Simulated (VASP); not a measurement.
Here is a VASP 6.6.1 calculation.

INCAR

```
ALGO = Normal
EDIFF = 1E-6
ENCUT = 500
GGA = RE
GGA_COMPAT = False
ISIF = 2
ISMEAR = 0
LASPH = True
LCHARG = False
LREAL = False
LWAVE = False
NBANDS = 32
NELM = 120
PREC = Accurate
SIGMA = 0.01
```

The input KPOINTS:

```
k-points
0
Gamma
  3 3 3
```

POSCAR

```
Bi2Te3
1.0
    2.2342889716      1.2899673392     10.6708228652
   -2.2342889716      1.2899673392     10.6708228652
    0.0000000000     -2.5799346784     10.6708228652
Bi Te
2 3
Direct
    0.3967646196      0.3967646196      0.3967646196
    0.6032353804      0.6032353804      0.6032353804
    0.0000000000      0.0000000000      0.0000000000
    0.2171325654      0.2171325654      0.2171325654
    0.7828674346      0.7828674346      0.7828674346
```

Potentials or basis: VASP PAW PBE potentials, release 64 (Bi_d, Te).

Run with:

```console
$ cat potpaw_PBE.64/Bi_d/POTCAR potpaw_PBE.64/Te/POTCAR > POTCAR
$ mpirun -np 1 vasp_std > vasp.out
```

(1) What does it give for the pressure?

(2) Estimate the largest force.

(3) Estimate the band gap on the k mesh.

## Answers

(1) 1.0 GPa.

(2) 0.009 eV/Å.

(3) 0.57 eV.

Caveat: the k points lie up to 0.55 Å⁻¹ apart; the PAW data sets were made with another functional, which shifts forces and pressure a little; spin-orbit coupling is left out, which moves the levels of the heavy elements.

The revPBE single point behind this (5 atoms in its input) needed 2.8 min on one MPI rank of Intel Xeon 8481C. The host was shared with other jobs, which can slow a run.
